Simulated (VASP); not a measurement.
Set up this calculation in VASP 6.6.1, as the native input.

* Task: relaxation of cell and atoms
* Functional: PBE
* Potentials or basis: VASP PAW PBE potentials, release 64 (Mg_sv, Cd_sv_GW, S)
* Cutoff: 840 eV
* k mesh: 3 × 3 × 3
* Occupations: gaussian, width 0.2 eV
* Spin: no spin polarisation
* Dipole correction: no
* Further INCAR settings: ALGO = Normal; EDIFF = 1e-07; IBRION = 2; EDIFFG = -0.08; NSW = 36; ISIF = 3

The structure of Mg4CdS3 lies in POSCAR:

```
Mg4CdS3
1.0
    5.5274784900      0.0000000000      0.0000000000
    0.0000000000      5.5274784900      0.0000000000
    0.0000000000      0.0000000000      5.5274784900
Mg Cd S
4 1 3
Direct
    0.0000000000      0.5000000000      0.5000000000
    0.5000000000      0.0000000000      0.5000000000
    0.5000000000      0.5000000000      0.0000000000
    0.0000000000      0.0000000000      0.0000000000
    0.5000000000      0.5000000000      0.5000000000
    0.5000000000      0.0000000000      0.0000000000
    0.0000000000      0.5000000000      0.0000000000
    0.0000000000      0.0000000000      0.5000000000
```

The cell was generated, and may not be a known phase.

One way to write it, as run:

INCAR

```
ALGO = Normal
EDIFF = 1E-7
EDIFFG = -0.08
ENCUT = 840
GGA = PE
GGA_COMPAT = False
IBRION = 2
ISIF = 3
ISMEAR = 0
LASPH = True
LCHARG = False
LREAL = False
LWAVE = False
NELM = 120
NELMIN = 4
NSW = 36
PREC = Accurate
SIGMA = 0.2
```

KPOINTS

```
k-points
0
Gamma
  3 3 3
```

Potentials or basis: VASP PAW PBE potentials, release 64 (Mg_sv, Cd_sv_GW, S).

The run is started by

```console
$ cat potpaw_PBE.64/Mg_sv/POTCAR potpaw_PBE.64/Cd_sv_GW/POTCAR potpaw_PBE.64/S/POTCAR > POTCAR
$ mpirun -np 1 vasp_std > vasp.out
```

It gave:

The relaxed volume is 20.05 Å³/atom and the relaxed cell is a = 5.433 Å, b = 5.433 Å, c = 5.433 Å, α = 90.00°, β = 90.00°, γ = 90.00°. The space group after relaxing (to 0.1 Å) is Pm-3m (No. 221). The energy gained by relaxing is 9.6 meV/atom and the ionic steps are 2. The pressure after relaxing is -0.1 GPa. The band gap on the k mesh is zero (bands 39 and 40 overlap by 0.64 eV).

Caveat: the k points lie up to 0.39 Å⁻¹ apart in the final cell, too coarse for converged energies and pressures of a metal; semilocal functionals underestimate gaps, and a narrow one can read as zero.

It took 3.1 min on 1 thread of Intel(R) Xeon(R) Platinum 8259CL CPU @ 2.50GHz (Skylake/Cascade Lake), with other jobs on the host, peak memory 0.44 GiB.
